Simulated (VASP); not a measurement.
Al3Ge2Ru, 6 atoms in the cell. The structure is hexagonal, space group P6/mmm (No. 191). Conventional cell: a = 5.041 Å, b = 5.041 Å, c = 4.753 Å, α = 90.00°, β = 90.00°, γ = 120.00°. Al (site symmetry mmm) has 4 Al at 2.52 Å and 4 Ge at 2.79 Å within 3.3 Å. Within 3.7 Å of Ge (site symmetry -6m2) lie 6 Al at 2.79 Å and 3 Ge at 2.91 Å and 3 Ru at 2.91 Å. Within 3.8 Å of Ru (site symmetry 6/mmm) lie 6 Ge at 2.91 Å and 12 Al at 3.46 Å. The cell was built from a structure type or drawn by symmetry, and may not be a known phase.

- Program: VASP 6.6.1
- Task: relaxation of cell and atoms
- Functional: PBE
- Potentials or basis: VASP PAW PBE potentials, release 64 (Al, Ge_d, Ru_pv)
- Cutoff: 500 eV
- k mesh: 12 × 12 × 8
- Occupations: gaussian, width 0.1 eV
- Spin: no spin polarisation
- Dipole correction: no
- Further INCAR settings: ALGO = Normal; EDIFF = 1e-07; IBRION = 2; EDIFFG = -0.01; NSW = 100; ISIF = 3

Potentials or basis: VASP PAW PBE potentials, release 64 (Al, Ge_d, Ru_pv).

Launch:

```bash
$ cat potpaw_PBE.64/Al/POTCAR potpaw_PBE.64/Ge_d/POTCAR potpaw_PBE.64/Ru_pv/POTCAR > POTCAR
$ mpirun -np 1 vasp_std > vasp.out
```

Hardware: 1 thread of Intel(R) Xeon(R) 6975P-C (Granite Rapids) (shared host).

Q: How long does it take, and how much memory?

A: It took 3.9 min on 1 thread of Intel(R) Xeon(R) 6975P-C (Granite Rapids), on a shared host, peak memory 0.42 GiB. Counts: scf iterations 26, k points 95, ion steps 2.
